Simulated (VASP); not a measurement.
# Al in VASP: single point with PBE

Aim: the single point of Al with PBE.

All numbers are computed with VASP 6.6.1; they aren't measurements. Logs are shortened: lines on timing, memory, paths and dates and some standing lists are left out, and cuts for length are marked.

## Step 1: The cell of the first run

The cell holds a slab with vacuum, 4 atoms: a = 2.920 Å, b = 2.920 Å, c = 35.833 Å, α = 90.00°, β = 90.00°, γ = 120.00°.

## Step 2: Single point, PBE

INCAR

```
PREC = Accurate ; ENCUT = 400
EDIFF = 1E-6 ; ISMEAR = 1
SIGMA = 0.1 ; LREAL = F
LASPH = T ; NELM = 120
ALGO = Normal ; ISIF = 2
LWAVE = F ; LCHARG = F
LDIPOL = T ; IDIPOL = 3
DIPOL = 0.5 0.5 0.735 ; GGA = PE
NBANDS = 14 ; GGA_COMPAT = F
NELMDL = -8
```

KPOINTS

```
regular mesh
0
Gamma
  15 15 1
```

POSCAR

```
Al
1.0
    1.4602435473      2.5292160153      0.0000000000
   -2.9204870946      0.0000000000      0.0000000000
    0.0000000000      0.0000000000     35.8328449125
Al
4
Direct
    0.0000000000      0.0000000000      0.6378655754
    0.6666666667      0.3333333333      0.7025231413
    0.3333333333      0.6666666667      0.7677249206
    0.0000000000      0.0000000000      0.8329453700
```

Potentials or basis: VASP PAW PBE potentials, release 64 (Al).

Command:

```bash
$ cat potpaw_PBE.64/Al/POTCAR > POTCAR
$ mpirun -np 1 vasp_std > vasp.out
```

OUTCAR:

```text
PREC = Accurate
   ENCUT = 400
   EDIFF = 1E-6
   ISMEAR = 1
   LREAL = F
   LASPH = T
   NELM = 120
   ISIF = 2
   GGA = PE
   NELMDL = -8

 ion  position               nearest neighbor table
   1  0.000  0.000  0.638-   2 2.87   2 2.87   2 2.87
   2  0.667  0.333  0.703-   1 2.87   1 2.87   1 2.87   3 2.88   3 2.88   3 2.88
   3  0.333  0.667  0.768-   2 2.88   2 2.88   2 2.88   4 2.88   4 2.88   4 2.88
   4  0.000  0.000  0.833-   3 2.88   3 2.88   3 2.88

  LATTYP: Found a hexagonal cell.
 ALAT       =     2.9204870946
 C/A-ratio  =    12.2694755198

  Lattice vectors:

 A1 = (   1.4602435473,   2.5292160153,   0.0000000000)
 A2 = (  -2.9204870946,   0.0000000000,   0.0000000000)
 A3 = (   0.0000000000,   0.0000000000,  35.8328449125)

Analysis of symmetry for initial positions (statically):
=====================================================================
 Subroutine PRICEL returns:
 Original cell was already a primitive cell.

 Routine SETGRP: Setting up the symmetry group for a
 hexagonal supercell.

 Subroutine GETGRP returns: Found  6 space group operations
 (whereof  6 operations were pure point group operations)
 out of a pool of 24 trial point group operations.

The static configuration has the point symmetry C_3v.

Analysis of symmetry for dynamics (positions and initial velocities):
=====================================================================
 Subroutine PRICEL returns:
 Original cell was already a primitive cell.

 Routine SETGRP: Setting up the symmetry group for a
 hexagonal supercell.

 Subroutine GETGRP returns: Found  6 space group operations
 (whereof  6 operations were pure point group operations)
 out of a pool of 24 trial point group operations.

The dynamic configuration has the point symmetry C_3v.

 Subroutine INISYM returns: Found  6 space group operations
 (whereof  6 operations are pure point group operations),
 and found     1 'primitive' translations

----------------------------------------------------------------------------------------

                                     Primitive cell

  volume of cell :     264.6808

  direct lattice vectors                    reciprocal lattice vectors
     1.460243547  2.529216015  0.000000000     0.000000000  0.395379435  0.000000000
    -2.920487095  0.000000000  0.000000000    -0.342408635  0.197689718  0.000000000
     0.000000000  0.000000000 35.832844913     0.000000000  0.000000000  0.027907357

  length of vectors
     2.920487095  2.920487095 35.832844913     0.395379435  0.395379435  0.027907357

  position of ions in fractional coordinates (direct lattice)
     0.000000000  0.000000000  0.637865575
     0.666666667  0.333333333  0.702523141
     0.333333333  0.666666667  0.767724921
     0.000000000  0.000000000  0.832945370

  ion indices of the primitive-cell ions
   primitive index   ion index
                 1           1
                 2           2
                 3           3
                 4           4

----------------------------------------------------------------------------------------

 KPOINTS: regular mesh

Automatic generation of k-mesh.
 Grid dimensions read from file:
 generate k-points for:   15   15    1

 Generating k-lattice:

  Cartesian coordinates                     Fractional coordinates (reciprocal lattice)
     0.000000000  0.026358629  0.000000000     0.066666667  0.000000000  0.000000000
    -0.022827242  0.013179315  0.000000000    -0.000000000  0.066666667  0.000000000
     0.000000000  0.000000000  0.027907357     0.000000000  0.000000000  1.000000000

  Length of vectors
     0.026358629  0.026358629  0.027907357

  Shift w.r.t. Gamma in fractional coordinates (k-lattice)
     0.000000000  0.000000000  0.000000000

 Subroutine IBZKPT returns following result:
 ===========================================

 Found     27 irreducible k-points:

 Following reciprocal coordinates:
            Coordinates               Weight
  0.000000  0.000000  0.000000      1.000000
  0.066667  0.000000  0.000000      6.000000
  0.133333  0.000000  0.000000      6.000000
  0.200000  0.000000  0.000000      6.000000
  0.266667  0.000000  0.000000      6.000000
  0.333333  0.000000  0.000000      6.000000
[... 16 lines left out ...]
  0.333333  0.200000  0.000000     12.000000
  0.400000  0.200000  0.000000      6.000000
 [... further k-points ...]
   k-points           NKPTS =     27   k-points in BZ     NKDIM =     27   number of bands    NBANDS=     14
   number of dos      NEDOS =    301   number of ions     NIONS =      4
   total plane-waves  NPLWV =  96000
   dimension x,y,z NGX =    20 NGY =   20 NGZ =  240
   dimension x,y,z NGXF=    40 NGYF=   40 NGZF=  480
   ions per type =               4
   NGX,Y,Z   is equivalent  to a cutoff of  11.38, 11.38, 11.13 a.u.
   NGXF,Y,Z  is equivalent  to a cutoff of  22.77, 22.77, 22.27 a.u.
 SYSTEM =  unknown system
   PREC   = accura    normal or accurate (medium, high low for compatibility)
   ISTART =      0    job   : 0-new  1-cont  2-samecut
   ICHARG =      2    charge: 1-file 2-atom 10-const
   ISPIN  =      1    spin polarized calculation?
   LNONCOLLINEAR =      F non collinear calculations
   LSORBIT =      F    spin-orbit coupling
   LASPH  =      T    aspherical Exc in radial PAW
   ENCUT  =  400.0 eV  29.40 Ry    5.42 a.u.   4.76  4.76 58.43*2*pi/ulx,y,z
   NELM   =    120;   NELMIN=  2; NELMDL= -8     # of ELM steps
   EDIFF  = 0.1E-05   stopping-criterion for ELM
   LREAL  =      F    real-space projection
   EDIFFG = 0.1E-04   stopping-criterion for IOM
   NSW    =      0    number of steps for IOM
   IBRION =     -1    ionic relax: 0-MD 1-quasi-New 2-CG
   NFREE  =      0    steps in history (QN), initial steepest desc. (CG)
   ISIF   =      2    stress and relaxation
   ISYM   =      2    0-nonsym 1-usesym 2-fastsym
   POTIM  = 0.5000    time-step for ionic-motion
   TEBEG  =    0.0;   TEEND  =   0.0 temperature during run
   PSTRESS=    0.0 pullay stress
   NELECT =      12.0000    total number of electrons
   NUPDOWN=      -1.0000    fix difference up-down
   EMIN   =  10.00;   EMAX   =-10.00  energy-range for DOS
   EFERMI =   0.00;   METHOD = LEGACY
   ISMEAR =     1;   SIGMA  =   0.10  broadening in eV -4-tet -1-fermi 0-gaus
   EFERMI_NEDOS =   21; number of points for ismear=-14 and -15
   IALGO  =     38    algorithm
   IMIX   =      4    mixing-type and parameters
     AMIX     =   0.40;   BMIX     =  1.00
     AMIX_MAG =   1.60;   BMIX_MAG =  1.00
  volume/ion in A,a.u.               =      66.17       446.54
  Fermi-wavevector in a.u.,A,eV,Ry     =   0.583751  1.103130  4.636395  0.340765
  Thomas-Fermi vector in A             =   1.629175
   LORBIT       =      0    0 simple, 1 ext, 2 COOP (PROOUT), +10 PAW based schemes
   GGA     = PE    functional components
   LHFCALC =     F    Hartree Fock is set to
   AEXX    =    0.0000 exact exchange contribution
   IVDW    =     0    specifies the selected vdW correction
   LEPSILON=     F    determine dielectric tensor
   LRPA    =     F    only Hartree local field effects (RPA)
 non-spin polarized calculation
 Methfessel and Paxton  Order N= 1 SIGMA  =   0.10
  energy-cutoff  :      400.00
  volume of cell :      264.68
 maximum number of plane-waves:      4845
 NGX is ok and might be reduce to    20

 dipolmoment           0.000000      0.000000      0.001569 electrons x Angstroem

 number of electron      12.0000000 magnetization

 dipolmoment           0.000000      0.000000     -0.000320 electrons x Angstroem

 Free energy of the ion-electron system (eV)
  ---------------------------------------------------
  ext. energy  EPLUGINS =         0.00000000
  ---------------------------------------------------
  free energy    TOTEN  =       -14.14639579 eV

  energy without entropy =      -14.14389197  energy(sigma->0) =      -14.14556118

 E-fermi :  -0.9650     XC(G=0):  -3.1473

 val. band max:       -0.9673514546   @ k =   0.3333   0.2000   0.0000
 cond. band min:      -0.9580854506   @ k =   0.0667   0.0667   0.0000
 fundamental gap:      0.0092660040
 Fermi energy:        -0.9649907851

 k-point     1 :       0.0000    0.0000    0.0000
  band No.  band energies     occupation
      1     -11.4840      2.00000
      2     -10.4466      2.00000
      3      -8.7857      2.00000
      4      -6.5663      2.00000
      5      -4.1268      2.00000
      6      -1.2457      2.00053
      7       1.2882      0.00000
      8       2.6034      0.00000
      9       3.0032      0.00000
     10       3.3336      0.00000
     11       3.3614      0.00000
     12       4.1517      0.00000
     13       4.2280      0.00000
     14       5.3438      0.00000

 k-point     2 :       0.0667    0.0000    0.0000
  band No.  band energies     occupation
      1     -11.3814      2.00000
      2     -10.3445      2.00000
      3      -8.6843      2.00000
      4      -6.4651      2.00000
      5      -4.0304      2.00000
      6      -1.1495      2.02554
      7       1.3842      0.00000
      8       2.7047      0.00000
      9       3.1068      0.00000
     10       3.4354      0.00000
     11       3.4647      0.00000
     12       4.2531      0.00000
     13       4.3285      0.00000
     14       5.4433      0.00000
[... 343 lines left out ...]
      1      -6.5379      2.00000
      2      -5.5330      2.00000
      3      -3.9464      2.00000
      4      -3.6075      2.00000
      5      -2.6279      2.00000
      6      -1.6735      2.00000
      7      -0.9674      1.03994
      8      -0.6917     -0.00077
      9       0.3189     -0.00000
     10       0.7165     -0.00000
     11       1.3435      0.00000
     12       2.0641      0.00000
     13       3.4044      0.00000
     14       3.6673      0.00000

 k-point    24 :       0.4000    0.2000    0.0000
  band No.  band energies     occupation
      1      -5.1734      2.00000
      2      -5.1408      2.00000
      3      -4.1980      2.00000
      4      -4.1602      2.00000
      5      -2.7677      2.00000
      6      -2.2540      2.00000
      7      -0.9307      0.45620
      8      -0.5930     -0.00000
      9      -0.0113     -0.00000
     10       0.4869     -0.00000
     11       1.7263      0.00000
     12       2.0212      0.00000
     13       2.2212      0.00000
     14       3.9397      0.00000

 [... further k-points ...]

------------------------ aborting loop because EDIFF is reached ----------------------------------------

 vacuum level on the upper side and lower side of the slab       (xc-potential included)        -0.015        -0.007

  FORCE on cell =-STRESS in cart. coord.  units (eV):
  Direction    XX          YY          ZZ          XY          YZ          ZX
  --------------------------------------------------------------------------------------
  -------------------------------------------------------------------------------------
  Total       -2.4118670     -2.4118670     -0.6557720      0.0000000      0.0000000      0.0000000
  in kB      -14.5996157    -14.5996157     -3.9695469      0.0000000      0.0000000      0.0000000
  external PRESSURE =     -11.0562594 kB  Pullay stress =       0.0000000 kB

 VOLUME and BASIS-vectors are now :
 -----------------------------------------------------------------------------
  energy-cutoff  :      400.00
  volume of cell :      264.68
      direct lattice vectors                 reciprocal lattice vectors
     1.460243547  2.529216015  0.000000000     0.000000000  0.395379435  0.000000000
    -2.920487095  0.000000000  0.000000000    -0.342408635  0.197689718  0.000000000
     0.000000000  0.000000000 35.832844913     0.000000000  0.000000000  0.027907357

 POSITION                                       TOTAL-FORCE (eV/Angst)
 -----------------------------------------------------------------------------------
      0.00000      0.00000     22.85654         0.000000      0.000000      0.030397
      0.00000      1.68614     25.17340        -0.000000     -0.000000      0.131214
     -1.46024      0.84307     27.50977        -0.000000     -0.000000     -0.077365
      0.00000      0.00000     29.84680         0.000000      0.000000     -0.084246
 -----------------------------------------------------------------------------------
    total drift:                                0.000000      0.000000     -0.000016

  FREE ENERGIE OF THE ION-ELECTRON SYSTEM (eV)
  ---------------------------------------------------
  free  energy   TOTEN  =       -14.1463957892 eV

  energy  without entropy=      -14.1438919719  energy(sigma->0) =      -14.14556118

 vacuum level on the upper side and lower side of the slab         3.030         3.039
```

Wall time 3.5 min (1 thread of Intel Xeon 8481C, shared host); peak memory 0.3 GiB.

Results:

```yaml
Free_energy: -14.1464 eV
Largest_force: 0.131 eV/Å
Band_gap_on_the_k_mesh: zero (bands 6 and 7 overlap by 1.93 eV)
```

Forces in eV/Å, atoms in the order of the input:
```
Al   0.000  0.000  0.030
Al   0.000  0.000  0.131
Al   0.000  0.000 -0.077
Al   0.000  0.000 -0.084
```
